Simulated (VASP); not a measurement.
Input of a VASP 6.6.1 run:

INCAR

```
SYSTEM = Au
  PREC = Accurate
  ENCUT = 520
  EDIFF = 1E-7
  ISMEAR = -1
  SIGMA = 0.05
  LREAL = .False.
  LASPH = .True.
  NELM = 100
  ALGO = Normal
  ISIF = 2
  LWAVE = .False.
  LCHARG = .False.
  GGA = PE
  NBANDS = 42
```

Contents of KPOINTS:

```
regular mesh
0
Gamma
  13 13 1
  0 0 0
```

File POSCAR:

```
Au
1.0
    2.9400990585      0.0000000000      0.0000000000
   -1.4700495293      2.5462004743      0.0000000000
    0.0000000000      0.0000000000     28.0029000000
Au
6
Direct
    0.1666666667      0.3333333333      0.2854614980
    0.5000000000      1.0000000000      0.3716595858
    0.8333333333      0.6666666667      0.4570380304
    0.1666666667      0.3333333333      0.5429619659
    0.5000000000      1.0000000000      0.6283404141
    0.8333333333      0.6666666667      0.7145385050
```

Potentials or basis: VASP PAW PBE potentials, release 64 (Au).

Launch:

```console
$ cat potpaw_PBE.64/Au/POTCAR > POTCAR
$ mpirun -np 1 vasp_std > vasp.out
```

**Question.** What does it give for the largest force?

**Answer.** 0.005 eV/Å.

**Question.** Estimate the band gap on the k mesh.

**Answer.** Zero (bands 33 and 34 overlap by 4.87 eV).

Forces on the atoms (eV/Å):
```
Au   0.000  0.000  0.005
Au   0.000  0.000  0.001
Au   0.000  0.000  0.000
Au   0.000  0.000  0.000
Au   0.000  0.000 -0.001
Au   0.000  0.000 -0.005
```

Caveat: there is no dipole correction, which matters where the two faces differ; spin-orbit coupling is left out, which moves the levels of the heavy elements.

Timing: the PBE single point behind this (6 atoms in its input) took 2 min of wall time on one MPI rank of Intel Xeon 6975P-C (Granite Rapids). The host was shared with other jobs.
